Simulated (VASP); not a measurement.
Wanted: the native input for a VASP 6.6.1 run.

```yaml
Task: single point
Functional: PBEsol
Potentials_or_basis: VASP PAW PBE potentials, release 64 (Ga_d, P)
Cutoff: 500 eV
k_mesh: 4 × 4 × 4
Occupations: gaussian, width 0.01 eV
Spin: no spin polarisation
Dipole_correction: no
Further_INCAR_settings: ALGO = Normal; EDIFF = 1e-06; NBANDS = 16
```

The structure of GaP (gw) lies in POSCAR:

```
GaP
1.0
    0.0137975429      2.7328339728      2.7074623477
    2.7328339728      0.0137975429      2.7074623477
    2.7466315157      2.7466315157      0.0000000000
Ga P
1 1
Direct
    0.0007247021      0.0007247021     -0.0007247021
    0.2492752979      0.2492752979      0.2507247021
```

The input as run:

INCAR

```
SYSTEM = GaP
  PREC = Accurate
  ENCUT = 500
  EDIFF = 1E-6
  ISMEAR = 0
  SIGMA = 0.01
  LREAL = .FALSE.
  LASPH = .TRUE.
  NELM = 120
  ALGO = Normal
  ISIF = 2
  LWAVE = .FALSE.
  LCHARG = .FALSE.
  GGA = PS
  NBANDS = 16
  GGA_COMPAT = .FALSE.
```

KPOINTS

```
Automatic mesh
0
G
  4 4 4
  0 0 0
```

Potentials or basis: VASP PAW PBE potentials, release 64 (Ga_d, P).

Command:

```console
$ cat potpaw_PBE.64/Ga_d/POTCAR potpaw_PBE.64/P/POTCAR > POTCAR
$ mpirun -np 1 vasp_std > vasp.out
```

Results of the run:

```yaml
Pressure: -0.1 GPa
Largest_force: 0.006 eV/Å
Band_gap_on_the_k_mesh: 1.37 eV, indirect (least direct gap 1.71 eV)
```

Caveat: the k points lie up to 0.50 Å⁻¹ apart; the PAW data sets were made with another functional, which shifts forces and pressure a little.

Wall time 18 s on 1 thread of Intel Xeon 8259CL, on a shared host, peak memory 0.15 GiB.
